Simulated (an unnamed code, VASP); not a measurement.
One calculation of MoH3, two programs

INCAR

```
SYSTEM = MoH3
  ALGO = Normal
  EDIFF = 1E-7
  EDIFFG = -0.08
  ENCUT = 500
  GGA = PE
  GGA_COMPAT = .FALSE.
  IBRION = 2
  ISIF = 3
  ISMEAR = 0
  LASPH = .TRUE.
  LCHARG = .FALSE.
  LREAL = .FALSE.
  LWAVE = .FALSE.
  NELM = 120
  NELMIN = 4
  NSW = 36
  PREC = Accurate
  SIGMA = 0.15
```

Contents of KPOINTS:

```
k-points
0
G
  5 5 2
  0 0 0
```

The input POSCAR:

```
MoH3
1.0
    2.7767191100      0.0000000000      0.0000000000
    0.0000000000      2.7767191100      0.0000000000
    0.0000000000      0.0000000000      6.4957544800
H Mo
3 1
Direct
    0.5000000000      0.5000000000      0.1414609300
    0.5000000000      0.5000000000      0.8585390700
    0.0000000000      0.0000000000      0.5000000000
    0.5000000000      0.5000000000      0.5000000000
```

Input for the unnamed code:

```yaml
crystal:
  lattice:
    - [2.77671911, 0.0, 0.0]
    - [0.0, 2.77671911, 0.0]
    - [0.0, 0.0, 6.49575448]
  atoms:
    - { symbol: H, position: [0.5, 0.5, 0.14146093] }
    - { symbol: H, position: [0.5, 0.5, 0.85853907] }
    - { symbol: H, position: [0.0, 0.0, 0.5] }
    - { symbol: Mo, position: [0.5, 0.5, 0.5] }
basis:
  ecutwfc: 420
kpoints:
  mp_grid: { grid: [5, 5, 2] }
hamiltonian:
  xc: pbe
scf:
  occupations: { method: gaussian, width: 0.15 }
  lower_state_search: "off"
output:
  forces: true
  stress: true
  eigenvalues: true
relax:
  adjacent_minimum: "off"
  f_tol: 0.08
  max_steps: 16
  cell: { stress_tol: 0.8 }
```

Alike in both runs: task relaxation of cell and atoms; functional PBE; k mesh 5 × 5 × 2; occupations gaussian, width 0.15 eV; no spin polarisation.

|  | VASP | unnamed code |
| --- | --- | --- |
| version | VASP 6.6.1 | unnamed code |
| potentials or method | VASP PAW PBE potentials, release 64 (H, Mo_sv) | scalar-relativistic, plane waves, PAW |
| plane-wave cutoff (eV) | 500 | 420 |
| valence electrons in the cell | 17 | 17 |

|  | VASP | unnamed code | unnamed code less VASP |
| --- | --- | --- | --- |
| gap on the k mesh at the Fermi level, each at its own relaxed structure (eV) | none | none | - |
| relaxed volume (Å³/atom) | 8.51 | 8.57 | +0.053 |
| relaxed length of the cell vector where the two differ most in proportion (Å) | 2.707 | 2.713 | +0.0061 |

A gap of «none» marks a metal or a gap that the smearing closes.

The k mesh is coarse, so the values compare programs but aren't converged. Noted on VASP's run: the volume moved by over 15 %.

Cost of the runs:

- unnamed code: 8.1 s of wall time on 1 thread of an Arm Neoverse V2, started by `dft run input.yaml --threads 1 --pin off --max-ram 2560MiB --backend cpu --events-out ev --progress --plain --runs-dir out`.

Each run was timed once on a shared host, so it is rough. The unnamed code's time covers its whole relaxation, of 11 steps. The unnamed code was a development build. These times show the scale of the cost.
